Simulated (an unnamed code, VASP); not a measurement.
## Two plane-wave programs on Si

```
Si
1.0
    -3.83191    0.00000    0.00000
     0.00000    0.00000   -6.34182
     0.00000   -6.63706    0.00000
Si
8
Direct
  0.50000 0.93691 0.17043
  0.00000 0.93691 0.67043
  0.00000 0.43691 0.32957
  0.50000 0.43691 0.82957
  0.50000 0.56309 0.16290
  0.00000 0.56309 0.66290
  0.00000 0.06309 0.33710
  0.50000 0.06309 0.83710
```

Change from the starting cell: mode 4 (109.0 1/cm) frozen in, largest displacement +0.025 Å.

Alike in both runs: task single point; functional r2SCAN; k mesh 8 × 4 × 4; occupations gaussian, width 0.05 eV; no spin polarisation.

```csv
,VASP,unnamed code
version,VASP 6.6.1,unnamed code
potentials or method,"VASP PAW PBE potentials, release 64 (Si)","scalar-relativistic, plane waves, PAW"
plane-wave cutoff (eV),550,500
valence electrons in the cell,32,32
```

```tsv
	VASP	unnamed code	unnamed code less VASP
gap on the k mesh at the Fermi level (eV)	0.62	0.61	-0.015
least direct gap on the mesh (eV)	0.62	0.61	-0.015
pressure (GPa)	-0.2	0.0	+0.24
traceless stress, the component that is largest in VASP (GPa)	0.06	0.05	-0.006
rms of the force components (eV/Å)	0.018	0.018	-0.0004
```

VASP's potentials were made for PBE, not for r2SCAN. Atom by atom the forces differ by 0.001 eV/Å (rms over components).

Time and hardware:

|  | VASP | unnamed code |
| --- | --- | --- |
| wall time | not given | 8.4 s |
| run on | 1 core | 2 threads |
| processor | virtual AMD Turin | Intel Xeon 6975P-C (Granite Rapids) |
| launch command | `mpirun -np 1 vasp_std > vasp.out` | `dft run input.yaml --threads 2 --pin off --max-ram 5120MiB --backend cpu --events-out ev --progress --plain --runs-dir out` |

Each run was timed once on a host shared with other jobs, which can slow it. A time includes anything else that the run computed. The unnamed code was a development build.
